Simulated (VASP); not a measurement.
# Al4N in VASP: further runs

Runs on Al4N. Level: PBE. Tasks: single point.

Program: VASP 6.6.1. These are calculated values, not measurements. Logs are shortened: lines on timing, memory, paths and dates and some standing lists are left out, and cuts for length are marked.

### Step 1. The cell of the first run

The cell holds a slab with vacuum, 5 atoms: a = 2.857 Å, b = 4.040 Å, c = 19.743 Å, α = 90.00°, β = 90.00°, γ = 90.00°.

### Step 2. Single point, PBE

Contents of INCAR:

```
SYSTEM = Al4N
PREC = Accurate
ENCUT = 520
EDIFF = 1E-6
ISMEAR = 0
SIGMA = 0.1
LREAL = .False.
LASPH = .True.
NELM = 120
ALGO = Normal
ISIF = 2
LWAVE = .False.
LCHARG = .False.
LDIPOL = .True.
IDIPOL = 3
DIPOL = 0.5 0.5 0.336
GGA = PE
NBANDS = 16
GGA_COMPAT = .False.
NELMDL = -8
```

Contents of KPOINTS:

```
Automatic mesh
0
Gamma
  9 7 1
  0 0 0
```

Contents of POSCAR:

```
Al4N
1.0
    2.8567582918      0.0000000000      0.0000000000
    0.0000000000      4.0400663207      0.0000000000
    0.0000000000      0.0000000000     19.7432786975
Al N
4 1
Direct
    0.5000000000      0.5000000000      0.2026005944
    0.0000000000      0.0000000000      0.2749482105
    0.5000000000      0.5000000000      0.3495466415
    0.0000000000      0.0000000000      0.4175232910
    0.3333333333      0.5000000000      0.4370205639
```

Potentials or basis: VASP PAW PBE potentials, release 64 (Al, N).

Started as:

```bash
$ cat potpaw_PBE.64/Al/POTCAR potpaw_PBE.64/N/POTCAR > POTCAR
$ mpirun -np 1 vasp_std > vasp.out
```

OUTCAR:

```text
SYSTEM = Al4N
   PREC = Accurate
   ENCUT = 520
   EDIFF = 1E-6
   ISMEAR = 0
   LREAL = .False.
   LASPH = .True.
   NELM = 120
   ISIF = 2
   GGA = PE
   NELMDL = -8

 ion  position               nearest neighbor table
   1  0.500  0.500  0.203-   2 2.86   2 2.86   2 2.86   2 2.86   3 2.90
   2  0.000  0.000  0.275-   4 2.81   1 2.86   1 2.86   1 2.86   1 2.86   3 2.88   3 2.88   3 2.88
                             3 2.88
   3  0.500  0.500  0.350-   5 1.79   4 2.81   4 2.81   4 2.81   4 2.81   2 2.88   2 2.88   2 2.88
                             2 2.88   1 2.90
   4  0.000  0.000  0.418-   5 2.27   5 2.27   3 2.81   3 2.81   3 2.81   3 2.81   2 2.81
   5  0.333  0.500  0.437-   3 1.79   4 2.27   4 2.27

  LATTYP: Found a simple orthorhombic cell.
 ALAT       =     2.8567582918
 B/A-ratio  =     1.4142135624
 C/A-ratio  =     6.9110777605

  Lattice vectors:

 A1 = (   2.8567582918,   0.0000000000,   0.0000000000)
 A2 = (   0.0000000000,   4.0400663207,   0.0000000000)
 A3 = (   0.0000000000,   0.0000000000,  19.7432786975)

Analysis of symmetry for initial positions (statically):
=====================================================================
 Subroutine PRICEL returns:
 Original cell was already a primitive cell.

 Routine SETGRP: Setting up the symmetry group for a
 simple orthorhombic supercell.

 Subroutine GETGRP returns: Found  2 space group operations
 (whereof  2 operations were pure point group operations)
 out of a pool of  8 trial point group operations.

The static configuration has the point symmetry C_1h.

Analysis of symmetry for dynamics (positions and initial velocities):
=====================================================================
 Subroutine PRICEL returns:
 Original cell was already a primitive cell.

 Routine SETGRP: Setting up the symmetry group for a
 simple orthorhombic supercell.

 Subroutine GETGRP returns: Found  2 space group operations
 (whereof  2 operations were pure point group operations)
 out of a pool of  8 trial point group operations.

The dynamic configuration has the point symmetry C_1h.

 Subroutine INISYM returns: Found  2 space group operations
 (whereof  2 operations are pure point group operations),
 and found     1 'primitive' translations

[... 102 lines left out ...]
   ISYM   =      2    0-nonsym 1-usesym 2-fastsym
   POTIM  = 0.5000    time-step for ionic-motion
   TEBEG  =    0.0;   TEEND  =   0.0 temperature during run
   PSTRESS=    0.0 pullay stress
   NELECT =      17.0000    total number of electrons
   NUPDOWN=      -1.0000    fix difference up-down
   EMIN   =  10.00;   EMAX   =-10.00  energy-range for DOS
   EFERMI =   0.00;   METHOD = LEGACY
   ISMEAR =     0;   SIGMA  =   0.10  broadening in eV -4-tet -1-fermi 0-gaus
   EFERMI_NEDOS =   21; number of points for ismear=-14 and -15
   IALGO  =     38    algorithm
   IMIX   =      4    mixing-type and parameters
     AMIX     =   0.40;   BMIX     =  1.00
     AMIX_MAG =   1.60;   BMIX_MAG =  1.00
  volume/ion in A,a.u.               =      45.57       307.54
  Fermi-wavevector in a.u.,A,eV,Ry     =   0.689177  1.302356  6.462289  0.474965
  Thomas-Fermi vector in A             =   1.770187
   LORBIT       =      0    0 simple, 1 ext, 2 COOP (PROOUT), +10 PAW based schemes
   GGA     = PE    functional components
   LHFCALC =     F    Hartree Fock is set to
   AEXX    =    0.0000 exact exchange contribution
   IVDW    =     0    specifies the selected vdW correction
   LEPSILON=     F    determine dielectric tensor
   LRPA    =     F    only Hartree local field effects (RPA)
 non-spin polarized calculation
 Gauss-broadening in eV      SIGMA  =   0.10
  energy-cutoff  :      520.00
  volume of cell :      227.87
 maximum number of plane-waves:      6163
 NGX is ok and might be reduce to    24
   NGX = 11   NGY = 15   NGZ = 73

 dipolmoment           0.000000      0.000000     -0.042306 electrons x Angstroem

 number of electron      16.9999999 magnetization

 dipolmoment           0.000000      0.000000      0.070622 electrons x Angstroem

 Free energy of the ion-electron system (eV)
  ---------------------------------------------------
  ext. energy  EPLUGINS =         0.00000000
  ---------------------------------------------------
  free energy    TOTEN  =       -21.11015164 eV

  energy without entropy =      -21.09816500  energy(sigma->0) =      -21.10415832

 E-fermi :  -0.5105     XC(G=0):  -4.1921

 val. band max:       -0.5454236975   @ k =   0.4444   0.1429   0.0000
 cond. band min:      -0.4967288451   @ k =   0.1111   0.0000   0.0000
 fundamental gap:      0.0486948524
 Fermi energy:        -0.5104538493

 k-point     1 :       0.0000    0.0000    0.0000
  band No.  band energies     occupation
      1     -15.2133      2.00000
      2     -10.2594      2.00000
      3      -7.1953      2.00000
      4      -4.8669      2.00000
      5      -3.8882      2.00000
      6      -3.6998      2.00000
[... 357 lines left out ...]
      3      -5.5430      2.00000
      4      -4.6972      2.00000
      5      -3.9978      2.00000
      6      -3.3365      2.00000
[... 8 lines left out ...]
     15       3.9741      0.00000
     16       4.6403      0.00000

------------------------ aborting loop because EDIFF is reached ----------------------------------------

 vacuum level on the upper side and lower side of the slab       (xc-potential included)         0.516        -0.620

  FORCE on cell =-STRESS in cart. coord.  units (eV):
  Direction    XX          YY          ZZ          XY          YZ          ZX
  --------------------------------------------------------------------------------------
  -------------------------------------------------------------------------------------
  Total        0.5998601     -7.4145489      0.6058001      0.0000000      0.0000000     -1.0596346
  in kB        4.2177347    -52.1331595      4.2595002      0.0000000      0.0000000     -7.4505004
  external PRESSURE =     -14.5519749 kB  Pullay stress =       0.0000000 kB

 VOLUME and BASIS-vectors are now :
 -----------------------------------------------------------------------------
  energy-cutoff  :      520.00
  volume of cell :      227.87
      direct lattice vectors                 reciprocal lattice vectors
     2.856758292  0.000000000  0.000000000     0.350047116  0.000000000  0.000000000
     0.000000000  4.040066321  0.000000000     0.000000000  0.247520689  0.000000000
     0.000000000  0.000000000 19.743278697     0.000000000  0.000000000  0.050650149

 POSITION                                       TOTAL-FORCE (eV/Angst)
 -----------------------------------------------------------------------------------
      1.42838      2.02003      4.00000         0.099179      0.000000      0.298702
      0.00000      0.00000      5.42838        -0.185162      0.000000     -0.010358
      1.42838      2.02003      6.90120         0.519311      0.000000     -1.372660
      0.00000      0.00000      8.24328         0.768524      0.000000      1.043906
      0.95225      2.02003      8.62822        -1.201853      0.000000      0.040409
 -----------------------------------------------------------------------------------
    total drift:                                0.000065      0.000000      0.000087

  FREE ENERGIE OF THE ION-ELECTRON SYSTEM (eV)
  ---------------------------------------------------
  free  energy   TOTEN  =       -21.1101516384 eV

  energy  without entropy=      -21.0981649977  energy(sigma->0) =      -21.10415832

 vacuum level on the upper side and lower side of the slab         4.427         3.240
```

OSZICAR:

```text
N       E                     dE             d eps       ncg     rms          rms(c)
DAV:   1     0.744963861310E+02    0.74496E+02   -0.52378E+03   640   0.737E+02
DAV:   2    -0.107452679959E+02   -0.85242E+02   -0.76210E+02   880   0.140E+02
DAV:   3    -0.242434379721E+02   -0.13498E+02   -0.12502E+02   936   0.554E+01
[... 20 lines left out ...]
DAV:  24    -0.211101179601E+02   -0.62988E-04   -0.54236E-06   760   0.675E-03    0.195E-03
DAV:  25    -0.211101434851E+02   -0.25525E-04   -0.19182E-06   752   0.419E-03    0.580E-04
DAV:  26    -0.211101506088E+02   -0.71236E-05   -0.57152E-07   664   0.224E-03    0.249E-04
DAV:  27    -0.211101516297E+02   -0.10209E-05   -0.16574E-07   624   0.142E-03    0.453E-04
DAV:  28    -0.211101516384E+02   -0.87506E-08   -0.15844E-08   576   0.733E-04
   1 F= -.21110152E+02 E0= -.21104158E+02  d E =-.119866E-01
```

stdout:

```text
POSCAR found type information on POSCAR AlN
 POSCAR found :  2 types and       5 ions
 scaLAPACK will be used
 LDA part: xc-table for (Slater+PW92), standard interpolation
 POSCAR, INCAR and KPOINTS ok, starting setup
 FFT: planning ... GRIDC
 FFT: planning ... GRID_SOFT
 FFT: planning ... GRID
 WAVECAR not read
 entering main loop
```

Wall time 2.1 min (1 thread of Intel Xeon 8481C, shared host); peak memory 0.35 GiB.

What came out:

```yaml
Free_energy: -21.1102 eV
Largest_force: 1.468 eV/Å
Band_gap_on_the_k_mesh: zero (an odd number of electrons rules out a gap without spin polarisation)
```

Forces in eV/Å, atoms in the order of the input:
```
Al   0.099  0.000  0.299
Al  -0.185  0.000 -0.010
Al   0.519  0.000 -1.373
Al   0.769  0.000  1.044
N   -1.202  0.000  0.040
```

Levels at points of the mesh, in eV from the Fermi level:
```
           k point  band 4  band 5  band 6  band 7  band 8  band 9  band 10  band 11  band 12  band 13
(0.00, 0.00, 0.00)   -4.36   -3.38   -3.19   -1.43   -0.34    0.02     0.13     1.79     2.80     3.58
```

### Step 3. Single point, PBE

Contents of INCAR:

```
SYSTEM = Al4N
PREC     = Accurate       ! precision mode
ENCUT    = 520            ! plane-wave cutoff, eV
EDIFF    = 1E-6           ! SCF threshold, eV
ISMEAR   = 0              ! smearing method
SIGMA    = 0.1            ! smearing width, eV
LREAL    = .False.        ! projectors in reciprocal space
LASPH    = .True.         ! aspherical terms in the spheres
NELM     = 120            ! most SCF steps
ALGO     = Normal         ! electronic algorithm
ISIF     = 2              ! what is computed and relaxed
LWAVE    = .False.        ! write WAVECAR
LCHARG   = .False.        ! write CHGCAR
LDIPOL   = .True.       
IDIPOL   = 3            
DIPOL    = 0.5 0.5 0.350
GGA      = PE             ! functional
NBANDS   = 16             ! bands
GGA_COMPAT= .False.      
NELMDL   = -8
```

KPOINTS is that of step 2.

POSCAR: that of step 2 with these lines changed.

```diff
@@ -12,2 +12,2 @@
     0.0000000000      0.0000000000      0.4175232910
-    0.3333333333      0.5000000000      0.4370205639
+    0.0000000000      0.1000000000      0.5059023941
```

Potentials or basis: VASP PAW PBE potentials, release 64 (Al, N).

Started as:

```bash
$ cat potpaw_PBE.64/Al/POTCAR potpaw_PBE.64/N/POTCAR > POTCAR
$ mpirun -np 1 vasp_std > vasp.out
```

Wall time 2.3 min (1 thread of Intel Xeon 8481C, shared host); peak memory 0.35 GiB.

It converged, with:

- Free energy: -18.3844 eV
- Largest force: 0.345 eV/Å
- Band gap on the k mesh: zero (an odd number of electrons rules out a gap without spin polarisation)

Forces in eV/Å, atoms in the order of the input:
```
Al   0.000  0.063  0.339
Al   0.000  0.008 -0.253
Al   0.000  0.043 -0.084
Al   0.000 -0.285 -0.028
N    0.000  0.171  0.025
```

Levels at points of the mesh, in eV from the Fermi level:
```
           k point  band 6  band 7  band 8  band 9  band 10  band 11
(0.00, 0.00, 0.00)   -1.48   -0.58   -0.37    0.39     0.90     1.39
```

### Step 4. Single point, PBE

Contents of INCAR:

```
SYSTEM = Al4N
ALGO     = Normal         ! electronic algorithm
DIPOL    = 0.5 0.5 0.345
EDIFF    = 1E-6           ! SCF threshold, eV
ENCUT    = 520            ! plane-wave cutoff, eV
GGA      = PE             ! functional
GGA_COMPAT= .False.      
IDIPOL   = 3            
ISIF     = 2              ! what is computed and relaxed
ISMEAR   = 0              ! smearing method
LASPH    = .True.         ! aspherical terms in the spheres
LCHARG   = .True.         ! write CHGCAR
LDIPOL   = .True.       
LELF     = .True.         ! ELF
LREAL    = .False.        ! projectors in reciprocal space
LVACPOTAV= .True.       
LVHAR    = .True.       
LWAVE    = .False.        ! write WAVECAR
NBANDS   = 16             ! bands
NELM     = 120            ! most SCF steps
NELMDL   = -8           
PREC     = Accurate       ! precision mode
SIGMA    = 0.1            ! smearing width, eV
```

Contents of KPOINTS:

```
k-points
0
Gamma
  9 7 1
  0 0 0
```

POSCAR: that of step 3 with these lines changed.

```diff
@@ -12,2 +12,2 @@
     0.0000000000      0.0000000000      0.4175232910
-    0.0000000000      0.1000000000      0.5059023941
+    0.0000000000      0.3000000000      0.4805348869
```

Started as:

```bash
$ cat potpaw_PBE.64/Al/POTCAR potpaw_PBE.64/N/POTCAR > POTCAR
$ mpirun -np 1 vasp_std > vasp.out
```

Run time: 86 s. Hardware: 1 thread of Intel Xeon 8481C, shared host; peak memory 0.35 GiB.

Results (log left out):

```yaml
Free_energy: -18.9794 eV
Largest_force: 2.262 eV/Å
Band_gap_on_the_k_mesh: zero (an odd number of electrons rules out a gap without spin polarisation)
```

Forces in eV/Å, atoms in the order of the input:
```
Al   0.000  0.049  0.218
Al   0.000  0.057 -0.198
Al   0.000  0.121  0.464
Al   0.000 -2.206 -0.503
N    0.000  1.978  0.019
```

Levels at points of the mesh, in eV from the Fermi level:
```tsv
k point	band 5	band 6	band 7	band 8	band 9	band 10	band 11	band 12
(0.00, 0.00, 0.00)	-2.25	-1.81	-1.03	-0.40	-0.09	0.90	1.34	2.50
```

### Step 5. The runs side by side

| cell | gap on the mesh (eV) | largest force (eV/Å) |
| --- | --- | --- |
| as given, atomic positions A | none | 1.47 |
| as given, atomic positions B | none | 0.35 |
| as given, atomic positions C | none | 2.26 |

Alike in all rows: task single point; level PBE; potentials or basis VASP PAW PBE potentials, release 64 (Al, N); no spin polarisation; k mesh 9 × 7 × 1; cutoff (eV) 520; smearing gaussian 0.1 eV.

Total energies depend on the potentials used, so only differences within one code and one set of settings carry meaning.

The gap in the log of VASP goes by the Fermi energy; the results here count the filled bands.